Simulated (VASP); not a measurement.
Crystal: FePt.

```
Fe Pt
1.0
     0.00000    2.45036    2.45036
     2.45036    0.00000    2.45036
     2.45036    2.45036    0.00000
Fe Pt
1 1
Cartesian
  0.0000 0.0000 0.0000
  3.6755 3.6755 3.6755
```

```yaml
Program: VASP 6.6.1
Task: relaxation of cell and atoms
Functional: PBE
Potentials_or_basis: VASP PAW PBE potentials, release 64 (Fe, Pt)
Cutoff: 600 eV
k_mesh: 6 × 6 × 6
Occupations: gaussian, width 0.1 eV
Spin: no spin polarisation
```

At the start: pressure 58.7 GPa; volume 14.71 Å³/atom.

Q: How do energy, volume and symmetry change on relaxing?

A: Over 5 steps the energy falls by 594.8 meV/atom and the volume is 18.81 Å³/atom (+27.8 %); space group F-43m (No. 216, to 0.1 Å) before and after.

Step by step:
| step | energy change (eV) | largest force (eV/Å) | pressure (GPa) | volume (Å³) |
| --- | --- | --- | --- | --- |
| 1 | 0.0000 | 0.0000 | 58.65 | 29.43 |
| 2 | 0.8660 | 0.0000 | -19.47 | 58.84 |
| 3 | -1.1740 | 0.0000 | -4.01 | 38.82 |
| 4 | -1.1880 | 0.0000 | -1.27 | 37.98 |
| 5 | -1.1895 | 0.0000 | 0.02 | 37.61 |

Final structure:
```yaml
crystal:
  lattice:
    - [0.00000, 2.65931, 2.65931]
    - [2.65931, 0.00000, 2.65931]
    - [2.65931, 2.65931, 0.00000]
  atoms:
    - { symbol: Fe, position: [0.00000, 0.00000, 0.00000] }
    - { symbol: Pt, position: [0.75000, 0.75000, 0.75000] }
```

Caveat: the k points lie up to 0.34 Å⁻¹ apart in the final cell, too coarse for converged energies and pressures of a metal; the volume moved by over 15 % at a fixed basis, so the end points are rough; the run has no spin polarisation.

Timing: the PBE cell relaxation behind this (2 atoms in its input) took 39 s of wall time on one MPI rank of AMD EPYC 7R13. The command was `mpirun -np 1 vasp_std > vasp.out`. The host was shared with other jobs.
